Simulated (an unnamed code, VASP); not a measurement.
## One calculation of MoSe3, two programs

```
Mo Se
1.0
     3.71284    0.00000    0.00000
     0.00000    3.71284    0.00000
     0.00000    0.00000    6.99363
Mo Se
1 3
Direct
  0.00000 0.00000 0.00000
  0.00000 0.50000 0.50000
  0.50000 0.00000 0.50000
  0.50000 0.50000 0.00000
```

Change from the starting cell: species swapped into the CdAu3 type (P4/mmm, No. 123).

Alike in both runs: functional PBE; k mesh 4 × 4 × 4; occupations gaussian, width 0.1 eV; collinear spin.

The unnamed code relaxed the structure, and its values are those at the end. VASP's run is a single point on that final structure, the one shown.

|  | VASP | unnamed code |
| --- | --- | --- |
| version | VASP 6.6.1 | unnamed code |
| potentials or method | VASP PAW PBE potentials, release 64 (Mo_sv, Se) | scalar-relativistic, plane waves, PAW |
| plane-wave cutoff (eV) | 520 | 420 |
| valence electrons in the cell | 32 | 62 |

```csv
,VASP,unnamed code,unnamed code less VASP
gap on the k mesh at the Fermi level (eV),none,none,-
pressure (GPa),0.3,0.2,-0.09
net moment per atom (μB),0.79,0.79,-0.001
size of the moment on the site where the two differ most (μB),2.78,2.41,-0.373
```

Site moments also hang on the region over which each program counts them. A gap of «none» marks a metal or a gap that the smearing closes. VASP's potentials hold 32 valence electrons a cell and the unnamed code's 62, so a difference there can come from the potentials and not from the codes.

The k mesh is coarse, so the values compare programs but aren't converged.

Run times:

|  | unnamed code | VASP |
| --- | --- | --- |
| wall time | 191 s | not given |
| run on | 1 thread | 1 core |
| processor | Arm Neoverse V1 | Intel Xeon 8259CL |
| launch command | `dft run input.yaml --threads 1 --pin off --max-ram 2048MiB --backend cpu --events-out ev --progress --plain --runs-dir out` | `mpirun -np 1 vasp_std > vasp.out` |

Each time is that of a single run on a shared host, so it is rough. The unnamed code's time covers its whole relaxation, of 22 steps. The unnamed code was a development build. These times show the scale of the cost.
